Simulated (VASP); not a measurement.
Here is a VASP 6.6.1 calculation.

INCAR

```
SYSTEM = ZnO
ALGO = Normal ; EDIFF = 1E-7
EDIFFG = -0.01 ; ENCUT = 600
GGA = PE ; IBRION = 2
ISIF = 4 ; ISMEAR = 0
LASPH = .True. ; LCHARG = .False.
LREAL = .False. ; LWAVE = .False.
NELM = 100 ; NSW = 50
PREC = Accurate ; SIGMA = 0.02
```

KPOINTS

```
k-points
0
Gamma
  6 6 8
  0 0 0
```

Contents of POSCAR:

```
ZnO
1.0
    5.8172648751      0.0000000000      0.0000000000
    0.0000000000      5.8172648751      0.0000000000
    0.0000000000      0.0000000000      3.3525701947
Zn O
4 4
Direct
    0.1807459700      0.1807459700      0.5000000000
    0.8192540300      0.8192540300      0.5000000000
    0.6807459700      0.3192540300      0.0000000000
    0.3192540300      0.6807459700      0.0000000000
    0.8196237628      0.1803762372      0.5000000000
    0.1803762372      0.8196237628      0.5000000000
    0.6803762372      0.6803762372      0.0000000000
    0.3196237628      0.3196237628      0.0000000000
```

Potentials or basis: VASP PAW PBE potentials, release 64 (Zn, O).

Run with:

```console
$ cat potpaw_PBE.64/Zn/POTCAR potpaw_PBE.64/O/POTCAR > POTCAR
$ mpirun -np 1 vasp_std > vasp.out
```

Problem. Estimate the band gap on the k mesh.

Solution. 0.61 eV.

Final structure:
```yaml
crystal:
  lattice:
    - [5.82888, 0.00000, 0.00000]
    - [0.00000, 5.82888, 0.00000]
    - [0.00000, 0.00000, 3.33922]
  atoms:
    - { symbol: Zn, position: [0.18012, 0.18012, 0.50000] }
    - { symbol: Zn, position: [0.81988, 0.81988, 0.50000] }
    - { symbol: Zn, position: [0.68012, 0.31988, 0.00000] }
    - { symbol: Zn, position: [0.31988, 0.68012, 0.00000] }
    - { symbol: O, position: [0.82022, 0.17978, 0.50000] }
    - { symbol: O, position: [0.17978, 0.82022, 0.50000] }
    - { symbol: O, position: [0.67978, 0.67978, 0.00000] }
    - { symbol: O, position: [0.32022, 0.32022, 0.00000] }
```

Caveat: semilocal functionals underestimate gaps, and a narrow one can read as zero.

Time and hardware: the PBE cell relaxation behind this (8 atoms in its input) took 5.7 min on one MPI rank of Intel Xeon 6975P-C (Granite Rapids). The host was shared, so the time is rough.
